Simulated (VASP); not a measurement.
A run of VASP 6.6.1 is set up as follows.

INCAR

```
ALGO     = Normal         # electronic algorithm
DIPOL    = 0.5 0.5 0.672
EDIFF    = 1E-6           # SCF threshold, eV
ENCUT    = 520            # plane-wave cutoff, eV
GGA      = PE             # functional
IDIPOL   = 3            
ISIF     = 2              # what is computed and relaxed
ISMEAR   = 0              # smearing method
IVDW     = 12             # dispersion correction
LASPH    = True           # aspherical terms in the spheres
LCHARG   = True           # write CHGCAR
LDIPOL   = True         
LELF     = True           # ELF
LREAL    = False          # projectors in reciprocal space
LVACPOTAV= True         
LVHAR    = True         
LWAVE    = False          # write WAVECAR
NBANDS   = 14             # bands
NELM     = 100            # most SCF steps
PREC     = Accurate       # precision mode
SIGMA    = 0.1            # smearing width, eV
```

The input KPOINTS:

```
k-points
0
Gamma
  4 3 1
```

The input POSCAR:

```
I
1.0
    5.6653313018      0.0000000000      0.0000000000
    0.0000000000      5.8038113749      0.0000000000
    0.0000000000      0.0000000000     23.8639561044
I
2
Direct
   -0.2498011042      0.0002409216      0.6718205541
    0.2498501947      0.5001793884      0.6718187967
```

Potentials or basis: VASP PAW PBE potentials, release 64 (I).

Launch:

```bash
$ cat potpaw_PBE.64/I/POTCAR > POTCAR
$ mpirun -np 1 vasp_std > vasp.out
```

(1) Estimate the gap between the frontier levels.

(2) What does it give for the dispersion energy per atom?

## Answers

(1) zero (band 7 reaches -5.65 eV, above the bottom of band 8 at -6.33 eV).

(2) -0.088 eV.

Caveat: the k points lie up to 0.36 Å⁻¹ apart; spin-orbit coupling is left out, which moves the levels of the heavy elements.

The PBE+D3(BJ) single point behind this (2 atoms in its input) needed 3.5 min on one MPI rank of Intel Xeon Platinum 8259CL (Skylake/Cascade Lake). The host was shared with other jobs, which can slow a run.
